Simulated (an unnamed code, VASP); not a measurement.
## One calculation of Re, two programs

```xyz
2
Lattice="2.7392 0.0000 0.0000 -1.3696 2.3722 0.0000 0.0000 0.0000 4.4119" Properties=species:S:1:pos:R:3 pbc="T T T"
Re    0.0000    1.5815    1.1030
Re    1.3696    0.7907    3.3089
```

Alike in both runs: task single point; functional LDA; k mesh 6 × 6 × 4; occupations fermi-dirac, width 0.1 eV; no spin polarisation.

```csv
,VASP,unnamed code
version,VASP 6.6.1,unnamed code
potentials or method,"VASP PAW LDA potentials, release 64 (Re), cutoff 600 eV","plane waves (420 eV) with PAW, scalar-relativistic"
valence electrons in the cell,14,30
```

|  | VASP | unnamed code | unnamed code less VASP |
| --- | --- | --- | --- |
| pressure (GPa) | 2.5 | 0.9 | -1.65 |
| traceless stress, the component that is largest in VASP (GPa) | 1.80 | 1.90 | +0.098 |

LDA's correlation is that of Perdew and Zunger in VASP and of Perdew and Wang (1992) in the unnamed code. VASP's potentials hold 14 valence electrons a cell and the unnamed code's 30, so a difference there can come from the potentials and not from the codes.

The k mesh is coarse, so the values compare programs but aren't converged. Spin-orbit coupling is off throughout.

Time and hardware:

- unnamed code: 0.48 s of wall time on 2 threads of an Intel Xeon 6975P-C (Granite Rapids), started by `dft run input.yaml --threads 2 --pin off --max-ram 5120MiB --backend cpu --events-out ev --progress --plain --runs-dir out`.

Each time is that of a single run on a host shared with other jobs, which can slow it. A run may also have computed things that aren't shown. The unnamed code was a development build. These times show the scale of the cost.
